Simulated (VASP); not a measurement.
Here is a VASP 6.6.1 calculation.

The input INCAR:

```
PREC = Accurate ; ENCUT = 500
EDIFF = 1E-6 ; ISMEAR = -1
SIGMA = 0.02 ; LREAL = F
LASPH = T ; NELM = 120
ALGO = Normal ; ISIF = 2
LWAVE = F ; LCHARG = F
GGA = PE ; IVDW = 13
NBANDS = 50 ; GGA_COMPAT = F
```

File KPOINTS:

```
Automatic mesh
0
Gamma
  2 6 6
```

POSCAR

```
GeSe
1.0
   10.8261538706      0.0000000000      0.0000000000
    0.0000000000      3.8684462662      0.0000000000
    0.0000000000      0.0000000000      4.2906782571
Ge Se
4 4
Direct
    0.1212946556      0.7500000000      0.8949646346
    0.6212946556      0.7500000000      0.6050353654
    0.3787053444      0.2500000000      0.3949646346
    0.8787053444      0.2500000000      0.1050353654
    0.8555970476      0.7500000000      0.5034563592
    0.3555970476      0.7500000000     -0.0034563592
    0.6444029524      0.2500000000      1.0034563592
    0.1444029524      0.2500000000      0.4965436408
```

Potentials or basis: VASP PAW PBE potentials, release 64 (Ge_d, Se).

Command:

```bash
$ cat potpaw_PBE.64/Ge_d/POTCAR potpaw_PBE.64/Se/POTCAR > POTCAR
$ mpirun -np 1 vasp_std > vasp.out
```

Question: Predict the band gap on the k mesh.

Answer: 0.48 eV (least direct gap 0.79 eV).

Question: What does it give for the largest force?

Answer: 0.019 eV/Å.

Question: Predict the pressure.

Answer: 0.0 GPa.

Question: What does it give for the dispersion energy per atom?

Answer: -0.417 eV.

Forces in eV/Å, atoms in the order of the input:
```
Ge  -0.014  0.000  0.013
Ge  -0.014  0.000 -0.013
Ge   0.014  0.000  0.013
Ge   0.014  0.000 -0.013
Se   0.010  0.000  0.011
Se   0.010  0.000 -0.011
Se  -0.010  0.000  0.011
Se  -0.010  0.000 -0.011
```

A k mesh can miss the band edges.

The PBE+D4 single point behind this (8 atoms in its input) took 3.6 min of wall time on one MPI rank of virtual AMD Turin. The host was shared with other jobs.
